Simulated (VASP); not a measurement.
Input of a VASP 6.6.1 run:

The input POSCAR:

```
MgZnO2
1.0
    3.2299240000      0.0000000000      0.0000000000
   -1.6149620000      2.7971960000      0.0000000000
    0.0000000000      0.0000000000      5.1865120000
Zn O Mg
1 2 1
Direct
    0.6666670000      0.3333330000      0.4889290000
    0.3333330000      0.6666670000      0.3644560000
    0.6666670000      0.3333330000      0.8686970000
    0.3333330000      0.6666670000      0.9818900000
```

The input INCAR.step1:

```
SYSTEM = MgZnO2
PREC = Accurate
ENCUT = 520
EDIFF = 1E-5
ISMEAR = -1
SIGMA = 0.05
LREAL = .FALSE.
LASPH = .TRUE.
NELM = 120
ALGO = Normal
ISIF = 2
LWAVE = .TRUE.
LCHARG = .FALSE.
GGA = PE
NBANDS = 21
GGA_COMPAT = .FALSE.
```

The input INCAR.step2:

```
SYSTEM = MgZnO2
PREC = Accurate
ENCUT = 520
EDIFF = 1E-6
ISMEAR = -1
SIGMA = 0.05
LREAL = .FALSE.
LASPH = .TRUE.
NELM = 120
ALGO = Normal
ISIF = 2
LWAVE = .FALSE.
LCHARG = .FALSE.
GGA = PE
LHFCALC = .TRUE.
HFSCREEN = 0.2079
PRECFOCK = Normal
ISTART = 1
NBANDS = 21
GGA_COMPAT = .FALSE.
```

Contents of KPOINTS:

```
Automatic mesh
0
G
  4 4 2
  0 0 0
```

Potentials or basis: VASP PAW PBE potentials, release 64 (Zn, O, Mg).

Run with:

```bash
$ cat potpaw_PBE.64/Zn/POTCAR potpaw_PBE.64/O/POTCAR potpaw_PBE.64/Mg/POTCAR > POTCAR
$ cp INCAR.step1 INCAR
$ mpirun -np 1 vasp_std > vasp.out
$ cp INCAR.step2 INCAR
$ mpirun -np 1 vasp_std > vasp.out
```

Question: Predict the band gap on the k mesh.

Answer: 3.50 eV.

Question: Estimate the pressure.

Answer: 2.6 GPa.

Forces on the atoms (eV/Å):
```
Zn   0.000  0.000 -0.064
O    0.000  0.000 -0.179
O    0.000  0.000  0.180
Mg   0.000  0.000  0.063
```

Caveat: the k points lie up to 0.61 Å⁻¹ apart; the PAW data sets were made with another functional, which shifts forces and pressure a little.

Cost: the HSE06 single point behind this (4 atoms in its input) took 3.9 min of wall time on one MPI rank of Intel Xeon 8481C. The host was shared with other jobs, which can slow a run.
